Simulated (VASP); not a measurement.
# PtSe2 (C2/m) in VASP: a series of runs, part 3 of 4

VASP 6.6.1. Earlier steps stand in the parts before.

## Step 4: Single point, PBEsol+D3(BJ) (normal strain along x +0.1500, normal strain along y -0.0750)

The input, INCAR:

```
PREC     = Accurate       # precision mode
ENCUT    = 520            # plane-wave cutoff, eV
EDIFF    = 1E-7           # SCF threshold, eV
ISMEAR   = 0              # smearing method
SIGMA    = 0.15           # smearing width, eV
LREAL    = False          # projectors in reciprocal space
LASPH    = True           # aspherical terms in the spheres
NELM     = 100            # most SCF steps
ALGO     = Normal         # electronic algorithm
ISIF     = 2              # what is computed and relaxed
LWAVE    = False          # write WAVECAR
LCHARG   = False          # write CHGCAR
GGA      = PS             # functional
IVDW     = 12             # dispersion correction
NBANDS   = 18             # bands
```

The input, KPOINTS:

```
regular mesh
0
Gamma
  12 12 8
```

The input, POSCAR:

```
PtSe2
1.0
    4.2996942953      0.0000000000      0.0000000000
   -2.1498471476      2.9951053492      0.0000000000
    0.0000000000      0.0000000000      4.6296715343
Pt Se
1 2
Direct
    0.0000000000      0.0000000000      0.0000000000
    0.3333333333      0.6666666667      0.2721511594
    0.6666666667      0.3333333333      0.7278488406
```

Potentials or basis: VASP PAW PBE potentials, release 64 (Pt, Se).

Command:

```console
cat potpaw_PBE.64/Pt/POTCAR potpaw_PBE.64/Se/POTCAR > POTCAR
mpirun -np 1 vasp_std > vasp.out
```

OUTCAR:

```text
PREC = Accurate
   ENCUT = 520
   EDIFF = 1E-7
   ISMEAR = 0
   LREAL = False
   LASPH = True
   NELM = 100
   ISIF = 2
   GGA = PS
   IVDW = 12
 IVDW          = 12

 ion  position               nearest neighbor table
   1  0.000  0.000  0.000-   2 2.36   3 2.36   3 2.68   2 2.68   3 2.68   2 2.68
   2  0.333  0.667  0.272-   1 2.36   1 2.68   1 2.68
   3  0.667  0.333  0.728-   1 2.36   1 2.68   1 2.68

  Warning from LATTYP: Monoclinic adjustment (A1->A3, A2->A1, A3->A2)!
  LATTYP: Found a base centered orthorhombic cell.
 ALAT       =     4.2996942953
 B/A-ratio  =     1.3931713017
 C/A-ratio  =     1.0767443489

  Lattice vectors:

 A1 = (   2.1498471476,  -2.9951053492,   0.0000000000)
 A2 = (   2.1498471477,   2.9951053492,   0.0000000000)
 A3 = (   0.0000000000,   0.0000000000,   4.6296715343)

Analysis of symmetry for initial positions (statically):
=====================================================================
 Subroutine PRICEL returns:
 Original cell was already a primitive cell.

 Routine SETGRP: Setting up the symmetry group for a
 base centered orthorhombic supercell.

 Subroutine GETGRP returns: Found  4 space group operations
 (whereof  4 operations were pure point group operations)
 out of a pool of  8 trial point group operations.

The static configuration has the point symmetry C_2h.

Analysis of symmetry for dynamics (positions and initial velocities):
=====================================================================
 Subroutine PRICEL returns:
 Original cell was already a primitive cell.

 Routine SETGRP: Setting up the symmetry group for a
 base centered orthorhombic supercell.

 Subroutine GETGRP returns: Found  4 space group operations
 (whereof  4 operations were pure point group operations)
 out of a pool of  8 trial point group operations.

The dynamic configuration has the point symmetry C_2h.

 Subroutine INISYM returns: Found  4 space group operations
 (whereof  4 operations are pure point group operations),
 and found     1 'primitive' translations
[... 116 lines left out ...]
     AMIX     =   0.40;   BMIX     =  1.00
     AMIX_MAG =   1.60;   BMIX_MAG =  1.00
  volume/ion in A,a.u.               =      19.87       134.11
  Fermi-wavevector in a.u.,A,eV,Ry     =   1.174219  2.218952 18.759580  1.378790
  Thomas-Fermi vector in A             =   2.310620
   LORBIT       =      0    0 simple, 1 ext, 2 COOP (PROOUT), +10 PAW based schemes
   GGA     = PS    functional components
   LHFCALC =     F    Hartree Fock is set to
   AEXX    =    0.0000 exact exchange contribution
   IVDW    =    12    specifies the selected vdW correction
   LEPSILON=     F    determine dielectric tensor
   LRPA    =     F    only Hartree local field effects (RPA)
 non-spin polarized calculation
 Gauss-broadening in eV      SIGMA  =   0.15
  energy-cutoff  :      520.00
  volume of cell :       59.62
 maximum number of plane-waves:      1622
   NGX = 15   NGY = 13   NGZ = 17

 number of electron      21.9999997 magnetization

 Free energy of the ion-electron system (eV)
  ---------------------------------------------------
  ext. energy  EPLUGINS =         0.00000000
  ---------------------------------------------------
  free energy    TOTEN  =       -15.18460657 eV

  energy without entropy =      -15.17044788  energy(sigma->0) =      -15.17752722

 E-fermi :   6.2906     XC(G=0): -11.0059

 val. band max:        6.2862193989   @ k =   0.0000   0.2500   0.3750
 cond. band min:       6.2946948923   @ k =  -0.2500   0.0833   0.1250
 fundamental gap:      0.0084754934
 Fermi energy:         6.2905932928

 k-point     1 :       0.0000    0.0000    0.0000
  band No.  band energies     occupation
      1      -9.2254      2.00000
      2      -5.8914      2.00000
      3      -0.5254      2.00000
      4       0.3913      2.00000
      5       0.3987      2.00000
      6       2.7394      2.00000
[... 481 lines left out ...]
      5       1.4456      2.00000
      6       1.9055      2.00000
[... 10 lines left out ...]
     17      15.2948      0.00000
     18      15.8099      0.00000

 [... further k-points ...]

------------------------ aborting loop because EDIFF is reached ----------------------------------------

 Edisp (eV)   -1.30865

 E8    (eV) :    -0.8517

  FORCE on cell =-STRESS in cart. coord.  units (eV):
  Direction    XX          YY          ZZ          XY          YZ          ZX
  --------------------------------------------------------------------------------------
  -------------------------------------------------------------------------------------
  Total      -7.97962     3.91953    -0.31912     0.00000     4.09580     0.00000
  in kB    -214.43364   105.32823    -8.57551     0.00000   110.06495     0.00000
  external pressure =      -39.23 kB  Pullay stress =        0.00 kB

 VOLUME and BASIS-vectors are now :
 -----------------------------------------------------------------------------
  energy-cutoff  :      520.00
  volume of cell :       59.62
      direct lattice vectors                 reciprocal lattice vectors
     4.299694295  0.000000000  0.000000000     0.232574674  0.166939036  0.000000000
    -2.149847148  2.995105349  0.000000000     0.000000000  0.333878072  0.000000000
     0.000000000  0.000000000  4.629671534     0.000000000  0.000000000  0.215998045

 POSITION                                       TOTAL-FORCE (eV/Angst)
 -----------------------------------------------------------------------------------
      0.00000      0.00000      0.00000        -0.000000      0.000000     -0.000000
     -0.00000      1.99674      1.25997         0.000000      0.851447     -0.061284
      2.14985      0.99837      3.36970        -0.000000     -0.851447      0.061284
 -----------------------------------------------------------------------------------
    total drift:                               -0.000000     -0.000000      0.000000

  FREE ENERGIE OF THE ION-ELECTRON SYSTEM (eV)
  ---------------------------------------------------
  free  energy   TOTEN  =       -16.4932541677 eV

  energy  without entropy=      -16.4790954788  energy(sigma->0) =      -16.48617482
```

OSZICAR:

```text
N       E                     dE             d eps       ncg     rms          rms(c)
DAV:   1     0.107206010955E+03    0.10721E+03   -0.10099E+04 11664   0.108E+03
DAV:   2    -0.107496232765E+02   -0.11796E+03   -0.11403E+03 14064   0.210E+02
DAV:   3    -0.158423091467E+02   -0.50927E+01   -0.50408E+01 14058   0.432E+01
DAV:   4    -0.158807076713E+02   -0.38399E-01   -0.38378E-01 13950   0.408E+00
DAV:   5    -0.158810679495E+02   -0.36028E-03   -0.36027E-03 13838   0.393E-01    0.123E+01
DAV:   6    -0.154487495910E+02    0.43232E+00   -0.44064E+00 11940   0.176E+01    0.791E+00
DAV:   7    -0.152081331596E+02    0.24062E+00   -0.84046E-01 11800   0.886E+00    0.394E+00
DAV:   8    -0.151876719354E+02    0.20461E-01   -0.65755E-02 12588   0.161E+00    0.794E-01
DAV:   9    -0.151846824708E+02    0.29895E-02   -0.70830E-03 12566   0.759E-01    0.229E-01
DAV:  10    -0.151846094102E+02    0.73061E-04   -0.12375E-03 12600   0.205E-01    0.331E-02
DAV:  11    -0.151846074585E+02    0.19517E-05   -0.52333E-05 13896   0.543E-02    0.223E-02
DAV:  12    -0.151846071755E+02    0.28306E-06   -0.18866E-06 13264   0.106E-02    0.117E-02
DAV:  13    -0.151846066391E+02    0.53637E-06   -0.13685E-06 12612   0.626E-03    0.156E-03
DAV:  14    -0.151846065693E+02    0.69802E-07   -0.74269E-08  6974   0.217E-03
   1 F= -.16493254E+02 E0= -.16486175E+02  d E =-.141587E-01
```

stdout:

```text
POSCAR found type information on POSCAR PtSe
 POSCAR found :  2 types and       3 ions
 scaLAPACK will be used
 -----------------------------------------------------------------------------
|                                                                             |
|                                                                             |
|     You enforced a specific xc type in the INCAR file but a different       |
|     I HOPE YOU KNOW WHAT YOU ARE DOING!                                     |
|                                                                             |
 -----------------------------------------------------------------------------

 LDA part: xc-table for (Slater+PW92), standard interpolation
 POSCAR, INCAR and KPOINTS ok, starting setup
 FFT: planning ... GRIDC
 FFT: planning ... GRID_SOFT
 FFT: planning ... GRID
 WAVECAR not read
 entering main loop
```

Run time: 97 s. Hardware: 1 thread of Intel Xeon 6975P-C (Granite Rapids), shared host; peak memory 0.46 GiB.

Results:

| Item | Value |
| --- | --- |
| Free energy | -16.4933 eV |
| Pressure | -3.9 GPa |
| Largest force | 0.854 eV/Å |
| Band gap on the k mesh | zero (bands 11 and 12 overlap by 1.10 eV) |
| Dispersion energy per atom | -0.436 eV |

Forces on the atoms (eV/Å):
```
Pt   0.000  0.000  0.000
Se   0.000  0.851 -0.061
Se   0.000 -0.851  0.061
```

Caveat: the cell differs from its parent crystal (normal strain along x +0.1500, normal strain along y -0.0750); the stress differs along the axes, from -21 to 11 GPa; the PAW data sets were made with another functional, which shifts forces and pressure a little; spin-orbit coupling is left out, which moves the levels of the heavy elements.

(Part 3 of 4 ends here.)

The gap in the log of VASP goes by the Fermi energy; the results here count the filled bands.